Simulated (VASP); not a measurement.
# SnTe3: single point with PBE

The system is SnTe3.

```xyz
4
Lattice="0.0000 3.8694 3.8694 3.8694 0.0000 3.8694 3.8694 3.8694 0.0000" Properties=species:S:1:pos:R:3 pbc="T T T"
Sn    0.0000    0.0000    0.0000
Te    1.9347    1.9347    1.9347
Te    5.8041    5.8041    5.8041
Te    3.8694    3.8694    3.8694
```

* Program: VASP 6.6.1
* Task: single point
* Functional: PBE
* Potentials or basis: VASP PAW PBE potentials, release 64 (Sn_d, Te)
* Cutoff: 500 eV
* k mesh: 5 × 5 × 5
* Occupations: fermi-dirac, width 0.05 eV
* Spin: no spin polarisation
* Dipole correction: no
* Further INCAR settings: ALGO = Normal; EDIFF = 1e-06; NBANDS = 24

```yaml
Pressure: 0.0 GPa
```

Levels at points of the mesh, in eV from the Fermi level:
| k point | band 14 | band 15 | band 16 | band 17 | band 18 | band 19 |
| --- | --- | --- | --- | --- | --- | --- |
| (0.00, 0.00, 0.00) | -3.05 | -3.05 | -1.64 | -1.64 | -1.64 | 3.30 |

Wall time 33 s on 1 thread of Intel Xeon 8481C, with other jobs on the host, peak memory 0.24 GiB.

Caveat: this odd mesh misses L, so gap, dielectric constants and Born charges aren't listed; spin-orbit coupling is left out, which moves the levels of the heavy elements.
